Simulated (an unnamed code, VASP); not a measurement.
One calculation of HfN, two programs

```
Hf N
1.0
     0.00000    2.23411    2.23411
     2.23411    0.00000    2.23411
     2.23411    2.23411    0.00000
Hf N
1 1
Direct
  0.00000 0.00000 0.00000
  0.50000 0.50000 0.50000
```

Alike in both runs: functional LDA; k mesh 16 × 16 × 16; occupations gaussian, width 0.1 eV; no spin polarisation.

The unnamed code relaxed the structure, and its values are those at the end. VASP's run is a single point on that final structure, the one shown.

|  | VASP | unnamed code |
| --- | --- | --- |
| version | VASP 6.6.1 | unnamed code |
| potentials or method | VASP PAW LDA potentials, release 64 (Hf_pv, N), cutoff 600 eV | scalar-relativistic, plane waves, PAW |
| valence electrons in the cell | 15 | 31 |

The unnamed code gave:

```
gap on the k mesh at the Fermi level (eV) : none
pressure (GPa)                            : 0.0
```

Task: What did VASP give for the same quantities?

Result: gap on the k mesh at the Fermi level (eV): none; pressure (GPa): -1.3.

LDA's correlation is that of Perdew and Zunger in VASP and of Perdew and Wang (1992) in the unnamed code. A gap of «none» marks a metal or a gap that the smearing closes. VASP's potentials hold 15 valence electrons a cell and the unnamed code's 31, so a difference there can come from the potentials and not from the codes.

Spin-orbit coupling is off throughout.

Run times:

- unnamed code: 3.1 s of wall time on 4 threads of an AMD EPYC 9R45 (Zen 5), started by `dft run input.yaml --threads 4 --pin off --max-ram 10240MiB --backend cpu --events-out ev --progress --plain --runs-dir out`.

Each run was timed once on a shared host, so it is rough. The unnamed code's time covers its whole relaxation, of 7 steps. The unnamed code was a development build.
